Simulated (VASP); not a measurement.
# NiS4 (I4_1/amd) in VASP: further runs

The runs below take NiS4 through single point, with RPBE, r2SCAN.

Program: VASP 6.6.1. These are calculated values, not measurements. Logs are shortened: lines on timing, memory, paths and dates and some standing lists are left out, and cuts for length are marked.

### Step 1. The cell of the first run

It takes space group I4_1/amd (No. 141, tetragonal). Conventional cell: a = 7.497 Å, b = 7.497 Å, c = 6.695 Å, α = 90.00°, β = 90.00°, γ = 90.00°. S (site symmetry m) has 2 Ni at 2.36 to 2.64 Å and 8 S at 2.87 to 3.19 Å within 3.2 Å. Within 3.1 Å of Ni (site symmetry -4m2) lie 8 S at 2.36 to 2.64 Å.

### Step 2. Single point, RPBE

INCAR

```
PREC     = Accurate       # precision mode
ENCUT    = 520            # plane-wave cutoff, eV
EDIFF    = 1E-6           # SCF threshold, eV
ISMEAR   = -1             # smearing method
SIGMA    = 0.1            # smearing width, eV
LREAL    = False          # projectors in reciprocal space
LASPH    = True           # aspherical terms in the spheres
NELM     = 60             # most SCF steps
ALGO     = Normal         # electronic algorithm
ISIF     = 2              # what is computed and relaxed
LWAVE    = False          # write WAVECAR
LCHARG   = False          # write CHGCAR
GGA      = RP             # functional
NBANDS   = 45             # bands
```

KPOINTS

```
regular mesh
0
Gamma
  4 4 4
```

POSCAR

```
NiS4
1.0
   -3.7482900000      3.7482900000      3.3473750000
    3.7482900000     -3.7482900000      3.3473750000
    3.7482900000      3.7482900000     -3.3473750000
S Ni
8 2
Direct
    0.3520000000      0.7950000000      0.5570000000
    0.7950000000      0.7380000000      0.4430000000
    0.7380000000      0.7950000000      0.9430000000
    0.7950000000      0.3520000000      0.0570000000
    0.6480000000      0.2050000000      0.4430000000
    0.2050000000      0.6480000000      0.9430000000
    0.2620000000      0.2050000000      0.0570000000
    0.2050000000      0.2620000000      0.5570000000
    0.1250000000      0.8750000000      0.2500000000
    0.8750000000      0.1250000000      0.7500000000
```

Potentials or basis: VASP PAW PBE potentials, release 64 (S, Ni).

The run is started by

```sh
cat potpaw_PBE.64/S/POTCAR potpaw_PBE.64/Ni/POTCAR > POTCAR
mpirun -np 1 vasp_std > vasp.out
```

OUTCAR:

```text
PREC = Accurate
   ENCUT = 520
   EDIFF = 1E-6
   ISMEAR = -1
   LREAL = False
   LASPH = True
   NELM = 60
   ISIF = 2
   GGA = RP

 ion  position               nearest neighbor table
   1  0.352  0.795  0.557-   9 2.36  10 2.64
   2  0.795  0.738  0.443-  10 2.36   9 2.64
   3  0.738  0.795  0.943-   9 2.36  10 2.64
   4  0.795  0.352  0.057-  10 2.36   9 2.64
   5  0.648  0.205  0.443-  10 2.36   9 2.64
   6  0.205  0.648  0.943-   9 2.36  10 2.64
   7  0.262  0.205  0.057-  10 2.36   9 2.64
   8  0.205  0.262  0.557-   9 2.36  10 2.64
   9  0.125  0.875  0.250-   1 2.36   6 2.36   3 2.36   8 2.36   7 2.64   2 2.64   5 2.64   4 2.64

  10  0.875  0.125  0.750-   4 2.36   5 2.36   2 2.36   7 2.36   3 2.64   8 2.64   6 2.64   1 2.64

  LATTYP: Found a body centered tetragonal cell.
 ALAT       =     7.4965800000
 C/A-ratio  =     0.8930405598

  Lattice vectors:

 A1 = (  -3.7482900000,   3.7482900000,   3.3473750000)
 A2 = (   3.7482900000,  -3.7482900000,   3.3473750000)
 A3 = (   3.7482900000,   3.7482900000,  -3.3473750000)

Analysis of symmetry for initial positions (statically):
=====================================================================
 Subroutine PRICEL returns:
 Original cell was already a primitive cell.

 Routine SETGRP: Setting up the symmetry group for a
 body centered tetragonal supercell.

 Subroutine GETGRP returns: Found 16 space group operations
 (whereof  4 operations were pure point group operations)
 out of a pool of 16 trial point group operations.

The static configuration has the point symmetry C_2h.
 The point group associated with its full space group is D_4h.

Analysis of symmetry for dynamics (positions and initial velocities):
=====================================================================
 Subroutine PRICEL returns:
 Original cell was already a primitive cell.

 Routine SETGRP: Setting up the symmetry group for a
 body centered tetragonal supercell.

 Subroutine GETGRP returns: Found 16 space group operations
 (whereof  4 operations were pure point group operations)
 out of a pool of 16 trial point group operations.

The dynamic configuration has the point symmetry C_2h.
 The point group associated with its full space group is D_4h.

 Subroutine INISYM returns: Found 16 space group operations
 (whereof  4 operations are pure point group operations),
 and found     1 'primitive' translations

[... 103 lines left out ...]
   NFREE  =      0    steps in history (QN), initial steepest desc. (CG)
   ISIF   =      2    stress and relaxation
   ISYM   =      2    0-nonsym 1-usesym 2-fastsym
   POTIM  = 0.5000    time-step for ionic-motion
   TEBEG  =    0.0;   TEEND  =   0.0 temperature during run
   PSTRESS=    0.0 pullay stress
   NELECT =      68.0000    total number of electrons
   NUPDOWN=      -1.0000    fix difference up-down
   EMIN   =  10.00;   EMAX   =-10.00  energy-range for DOS
   EFERMI =   0.00;   METHOD = LEGACY
   ISMEAR =    -1;   SIGMA  =   0.10  broadening in eV -4-tet -1-fermi 0-gaus
   EFERMI_NEDOS =   21; number of points for ismear=-14 and -15
   IALGO  =     38    algorithm
   IMIX   =      4    mixing-type and parameters
     AMIX     =   0.40;   BMIX     =  1.00
     AMIX_MAG =   1.60;   BMIX_MAG =  1.00
  volume/ion in A,a.u.               =      18.81       126.95
  Fermi-wavevector in a.u.,A,eV,Ry     =   1.166185  2.203771 18.503762  1.359988
  Thomas-Fermi vector in A             =   2.302702
   LORBIT       =      0    0 simple, 1 ext, 2 COOP (PROOUT), +10 PAW based schemes
   GGA     = RP    functional components
   LHFCALC =     F    Hartree Fock is set to
   AEXX    =    0.0000 exact exchange contribution
   IVDW    =     0    specifies the selected vdW correction
   LEPSILON=     F    determine dielectric tensor
   LRPA    =     F    only Hartree local field effects (RPA)
 non-spin polarized calculation
  energy-cutoff  :      520.00
  volume of cell :      188.12
 maximum number of plane-waves:      5112
 NGX is ok and might be reduce to    48
   NGX = 23   NGY = 23   NGZ = 23

 number of electron      67.9999975 magnetization

 Free energy of the ion-electron system (eV)
  ---------------------------------------------------
  ext. energy  EPLUGINS =         0.00000000
  ---------------------------------------------------
  free energy    TOTEN  =       -33.32543004 eV

  energy without entropy =      -32.97185093  energy(sigma->0) =      -33.14864048

 E-fermi :   4.7337     XC(G=0): -10.0195

 val. band max:        4.7233069053   @ k =   0.5000   0.5000   0.2500
 cond. band min:       4.7507941538   @ k =  -0.2500   0.2500   0.2500
 fundamental gap:      0.0274872486
 Fermi energy:         4.7337365816

 k-point     1 :       0.0000    0.0000    0.0000
  band No.  band energies     occupation
      1      -9.7682      2.00000
      2      -7.5481      2.00000
      3      -7.5481      2.00000
      4      -7.4175      2.00000
      5      -7.3362      2.00000
      6      -7.0349      2.00000
[... 613 lines left out ...]
     44      10.2177      0.00000
     45      11.8906      0.00000

------------------------ aborting loop because EDIFF is reached ----------------------------------------

  FORCE on cell =-STRESS in cart. coord.  units (eV):
  Direction    XX          YY          ZZ          XY          YZ          ZX
  --------------------------------------------------------------------------------------
  -------------------------------------------------------------------------------------
  Total       -4.4470390     -4.4470390    -14.2207830      0.0000000     -0.0000000      0.0000000
  in kB      -37.8748390    -37.8748390   -121.1165147      0.0000000     -0.0000000      0.0000000
  external PRESSURE =     -65.6220643 kB  Pullay stress =       0.0000000 kB

 VOLUME and BASIS-vectors are now :
 -----------------------------------------------------------------------------
  energy-cutoff  :      520.00
  volume of cell :      188.12
      direct lattice vectors                 reciprocal lattice vectors
    -3.748290000  3.748290000  3.347375000     0.000000000  0.133394161  0.149370776
     3.748290000 -3.748290000  3.347375000     0.133394161  0.000000000  0.149370776
     3.748290000  3.748290000 -3.347375000     0.133394161  0.133394161  0.000000000

 POSITION                                       TOTAL-FORCE (eV/Angst)
 -----------------------------------------------------------------------------------
      3.74829      0.42731      1.97495         0.000000      0.045388      0.614535
      1.44684      1.87414      3.64864        -0.045388     -0.000000      0.614535
      3.74829      3.32098      1.97495        -0.000000     -0.045388      0.614535
     -1.44684      1.87415      3.64864         0.045388      0.000000      0.614535
     -0.00000      3.32098      1.37242        -0.000000     -0.045388     -0.614535
      5.19513      1.87414     -0.30126        -0.045388     -0.000000     -0.614535
     -0.00000      0.42731      1.37242         0.000000      0.045388     -0.614535
      2.30145      1.87414     -0.30126         0.045388      0.000000     -0.614535
      3.74829     -1.87414      2.51053        -0.000000     -0.000000     -0.000000
      0.00000      5.62243      0.83684        -0.000000     -0.000000     -0.000000
 -----------------------------------------------------------------------------------
    total drift:                               -0.000000     -0.000000      0.000000

  FREE ENERGIE OF THE ION-ELECTRON SYSTEM (eV)
  ---------------------------------------------------
  free  energy   TOTEN  =       -33.3254300351 eV

  energy  without entropy=      -32.9718509277  energy(sigma->0) =      -33.14864048
```

Run time: 6.7 min. Hardware: 1 thread of Oxide Virtual Turin-like, shared host; peak memory 0.31 GiB.

What came out:

* Free energy: -33.3254 eV
* Pressure: -6.6 GPa
* Largest force: 0.616 eV/Å
* Band gap on the k mesh: zero (bands 34 and 35 overlap by 0.47 eV)

Forces in eV/Å, atoms in the order of the input:
```
S    0.000  0.045  0.615
S   -0.045  0.000  0.615
S    0.000 -0.045  0.615
S    0.045  0.000  0.615
S    0.000 -0.045 -0.615
S   -0.045  0.000 -0.615
S    0.000  0.045 -0.615
S    0.045  0.000 -0.615
Ni   0.000  0.000  0.000
Ni   0.000  0.000  0.000
```

Caveat: the stress differs along the axes, from -12 to -4 GPa; the PAW data sets were made with another functional, which shifts forces and pressure a little; the run has no spin polarisation. With open d or f shells a metallic result of RPBE can be an artefact of self-interaction; +U or a hybrid may open a gap.

### Step 3. Single point, r2SCAN

POSCAR is that of step 2.

INCAR.step1

```
SYSTEM = NiS4
PREC     = Accurate       ! precision mode
ENCUT    = 520            ! plane-wave cutoff, eV
ISMEAR   = -1             ! smearing method
SIGMA    = 0.1            ! smearing width, eV
LREAL    = .False.        ! projectors in reciprocal space
LASPH    = .True.         ! aspherical terms in the spheres
NELM     = 60             ! most SCF steps
NBANDS   = 45             ! bands
GGA      = PE             ! functional
ALGO     = Normal         ! electronic algorithm
EDIFF    = 1E-4           ! SCF threshold, eV
LWAVE    = .True.         ! write WAVECAR
LCHARG   = .False.        ! write CHGCAR
```

INCAR.step2

```
SYSTEM = NiS4
PREC     = Accurate       ! precision mode
ENCUT    = 520            ! plane-wave cutoff, eV
EDIFF    = 1E-6           ! SCF threshold, eV
ISMEAR   = -1             ! smearing method
SIGMA    = 0.1            ! smearing width, eV
LREAL    = .False.        ! projectors in reciprocal space
LASPH    = .True.         ! aspherical terms in the spheres
NELM     = 60             ! most SCF steps
ALGO     = Normal         ! electronic algorithm
ISIF     = 2              ! what is computed and relaxed
LWAVE    = .False.        ! write WAVECAR
LCHARG   = .True.         ! write CHGCAR
METAGGA  = R2SCAN         ! meta-GGA
LMIXTAU  = .True.       
LELF     = .True.         ! ELF
LVHAR    = .True.       
NBANDS   = 45             ! bands
ISTART   = 1
```

KPOINTS

```
regular mesh
0
Gamma
  4 4 4
  0 0 0
```

Potentials or basis: VASP PAW PBE potentials, release 64 (S, Ni).

The run is started by

```sh
cat potpaw_PBE.64/S/POTCAR potpaw_PBE.64/Ni/POTCAR > POTCAR
cp INCAR.step1 INCAR
mpirun -np 1 vasp_std > vasp.out
cp INCAR.step2 INCAR
mpirun -np 1 vasp_std > vasp.out
```

Wall time 16 min (1 thread of Oxide Virtual Turin-like, shared host); peak memory 0.36 GiB.

Results (log left out):

- Free energy: -80.6436 eV
- Pressure: -10.3 GPa
- Largest force: 0.787 eV/Å
- Band gap on the k mesh: zero (bands 34 and 35 overlap by 0.60 eV)

Forces on the atoms (eV/Å):
```
S    0.000 -0.124  0.777
S    0.124  0.000  0.777
S    0.000  0.124  0.777
S   -0.124  0.000  0.777
S    0.000  0.124 -0.777
S    0.124  0.000 -0.777
S    0.000 -0.124 -0.777
S   -0.124  0.000 -0.777
Ni   0.000  0.000  0.000
Ni   0.000  0.000  0.000
```

Stress tensor (GPa, compression positive):
```
 -7.38   0.00   0.00
  0.00  -7.38   0.00
  0.00   0.00 -16.02
```

Levels at points of the mesh, in eV from the Fermi level:
```tsv
k point	band 30	band 31	band 32	band 33	band 34	band 35	band 36	band 37	band 38	band 39
(0.00, 0.00, 0.00)	-0.43	0.04	0.12	0.12	0.20	0.20	0.31	0.78	0.81	0.81
(0.50, 0.00, 0.00)	-0.83	-0.78	-0.60	-0.09	0.03	0.27	0.28	0.30	0.90	1.02
(0.50, 0.50, 0.00)	-0.98	-0.87	-0.87	-0.23	-0.23	0.08	0.08	0.79	0.79	0.99
(0.50, 0.50, 0.50)	-1.53	-0.69	-0.69	-0.42	-0.42	-0.40	-0.40	0.35	0.35	0.71
```

Caveat: the stress differs along the axes, from -16 to -7 GPa; the PAW data sets were made with another functional, which shifts forces and pressure a little; the run has no spin polarisation.

(Part 1 of 2 ends here.)

The gap in the log of VASP goes by the Fermi energy; the results here count the filled bands.